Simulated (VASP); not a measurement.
## BP: single point with PBE+D3(BJ)

The system is BP, a slab with vacuum.

```
B P
1.0
     3.20598    0.00000    0.00000
    -1.60299    2.77646    0.00000
     0.00000    0.00000   17.50000
B P
1 1
Direct
  0.33333 0.66667 0.25714
  0.66667 0.33333 0.25714
```

| Item | Value |
| --- | --- |
| Program | VASP 6.6.1 |
| Task | single point |
| Functional | PBE |
| Dispersion | D3(BJ) |
| Potentials or basis | VASP PAW PBE potentials, release 64 (B, P) |
| Cutoff | 420 eV |
| k mesh | 9 × 9 × 1 |
| Occupations | gaussian, width 0.05 eV |
| Spin | no spin polarisation |

| Quantity | Value |
| --- | --- |
| Band gap on the k mesh | 0.90 eV, direct |
| Dispersion energy per atom | -0.129 eV |

Levels at points of the mesh, in eV from the valence-band top:
```
           k point  band 2  band 3  band 4  band 5  band 6  band 7
(0.00, 0.00, 0.00)   -4.16   -1.64   -1.64    3.76    4.69    4.69
```

Wall time 24 s on 1 thread of Intel(R) Xeon(R) Platinum 8488C (Sapphire Rapids), on a shared host, peak memory 0.24 GiB.
